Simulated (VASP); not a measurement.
Runs of VASP 6.6.1 on Ni. The structure is that of space group P6_3/mmc (No. 194), or close to it. The cells are those of the table. This isn't the form of Ni at room conditions, which is fcc.

| task | cell | k mesh | cutoff (eV) | gap on the mesh (eV) | pressure (GPa) |
| --- | --- | --- | --- | --- | --- |
| relaxation of cell and atoms | relaxed from a = 2.492, b = 2.492, c = 4.069 Å, angles 90.0, 90.0, 120.0°, 2 atoms | 14 × 14 × 8 | 600 | none | 0.0 |
| single point | a = 2.416, b = 2.416, c = 3.973 Å, angles 90.0, 90.0, 120.0°, 2 atoms | 24 × 24 × 13 | 520 | none | -0.1 |
| single point | a = 2.384, b = 2.384, c = 3.919 Å, angles 90.0, 90.0, 120.0°, 2 atoms | 17 × 17 × 9 | 520 | none | (a) |
| single point | a = 2.416, b = 2.416, c = 3.973 Å, angles 90.0, 90.0, 120.0°, 2 atoms | 14 × 14 × 8 | 520 | none | -0.1 |
| single point | a = 2.479, b = 2.479, c = 4.076 Å, angles 90.0, 90.0, 120.0°, 2 atoms | 17 × 17 × 9 | 520 | none | -16.0 |

Alike in all rows: level LDA; potentials or basis VASP PAW LDA potentials, release 64 (Ni); no spin polarisation; smearing fermi-dirac 0.1 eV.

Q: Estimate the missing entries.

A: (a) 11.1.

Caveats: the run has no spin polarisation; the cell stands under pressure (at least some runs); the cell stands under tension (at least some runs).

A gap of «none» marks levels without a gap at the run's occupations.

Wall-clock times with 2 atoms in the input: LDA single point (4 runs), 40 s to 3 min each; LDA cell relaxation, 3.6 min. They ran on one MPI rank of Intel Xeon 8259CL. Launch command: `mpirun -np 1 vasp_std > vasp.out`. The times give a sense of scale, and aren't a controlled comparison. The hosts were shared with other jobs.
